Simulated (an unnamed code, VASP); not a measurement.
## Two plane-wave programs on SnO

```
Sn O
1.0
     5.47093    0.00000    0.00000
     0.00000    5.47093    0.00000
     0.00000    0.00000    5.10837
Sn O
4 4
Direct
  0.20879 0.20879 0.50000
  0.79121 0.79121 0.50000
  0.70879 0.29121 0.00000
  0.29121 0.70879 0.00000
  0.82177 0.17823 0.50000
  0.17823 0.82177 0.50000
  0.67823 0.67823 0.00000
  0.32177 0.32177 0.00000
```

Alike in both runs: functional r2SCAN; k mesh 8 × 8 × 8; occupations gaussian, width 0.01 eV; no spin polarisation.

The unnamed code relaxed the structure, and its values are those at the end. VASP's run is a single point on that final structure, the one shown.

|  | VASP | unnamed code |
| --- | --- | --- |
| version | VASP 6.6.1 | unnamed code |
| potentials or method | VASP PAW PBE potentials, release 64 (Sn_d, O) | scalar-relativistic, plane waves, PAW |
| plane-wave cutoff (eV) | 660 | 500 |
| valence electrons in the cell | 80 | 80 |

The unnamed code gave:

| Property | Result |
| --- | --- |
| gap on the k mesh at the Fermi level (eV) | 0.07 |
| least direct gap on the mesh (eV) | 0.16 |
| pressure (GPa) | 0.0 |
| rms of the force components (eV/Å) | 0.000 |

Problem. Estimate VASP's values.

Solution. gap on the k mesh at the Fermi level (eV): 0.07; least direct gap on the mesh (eV): 0.16; pressure (GPa): 0.4; rms of the force components (eV/Å): 0.065.

VASP's potentials were made for PBE, not for r2SCAN.

Run times:

|  | unnamed code | VASP |
| --- | --- | --- |
| wall time | 109 s | not given |
| run on | 2 threads | 4 cores (one MPI rank each) |
| processor | AMD EPYC 7R43 (Zen 3) | AMD EPYC 9R45 (Zen 5) |
| launch command | `dft run input.yaml --threads 2 --pin off --max-ram 5120MiB --backend cpu --events-out ev --progress --plain --runs-dir out` | `mpirun -np 4 vasp_std > vasp.out` |

Each time is that of a single run on a shared host, so it is rough. The unnamed code's time covers its whole relaxation, of 5 steps. The unnamed code was a development build.
